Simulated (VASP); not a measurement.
Input of a VASP 6.6.1 run:

File INCAR:

```
SYSTEM = MgH2
ALGO = Normal ; DIPOL = 0.5 0.5 0.288
EDIFF = 1E-6 ; ENCUT = 520
GGA = PE ; GGA_COMPAT = .False.
IDIPOL = 3 ; ISIF = 2
ISMEAR = 0 ; LASPH = .True.
LCHARG = .False. ; LDIPOL = .True.
LREAL = .False. ; LWAVE = .False.
NBANDS = 13 ; NELM = 120
NELMDL = -8 ; PREC = Accurate
SIGMA = 0.1
```

The input KPOINTS:

```
k-points
0
Gamma
  2 4 1
  0 0 0
```

File POSCAR:

```
MgH2
1.0
    6.4453022392     -0.1029808829      0.0000000000
   -0.0522189112      3.2200878308      0.0000000000
    0.0000000000      0.0000000000     27.7850796800
Mg H
2 4
Direct
    0.5000394381      0.0000755223      0.2880560910
    0.0004888723     -0.0006569209      0.2877609149
    0.4987953543      0.4999834275      0.3207676405
    0.0002991807      0.4995718423      0.3204232860
    0.2504596953      0.0014793560      0.2551377228
    0.7499174592     -0.0004532270      0.2554002277
```

Potentials or basis: VASP PAW PBE potentials, release 64 (Mg, H).

Launch:

```bash
$ cat potpaw_PBE.64/Mg/POTCAR potpaw_PBE.64/H/POTCAR > POTCAR
$ mpirun -np 1 vasp_std > vasp.out
```

(1) Predict the band gap on the k mesh.

(2) Predict the largest force.

Answers

(1) 4.93 eV.

(2) 0.011 eV/Å.

Caveat: the k points lie up to 0.49 Å⁻¹ apart.

Timing: the PBE single point behind this (6 atoms in its input) took 1.8 min of wall time on one MPI rank of Intel Xeon 8481C. The host was shared with other jobs, which can slow a run.
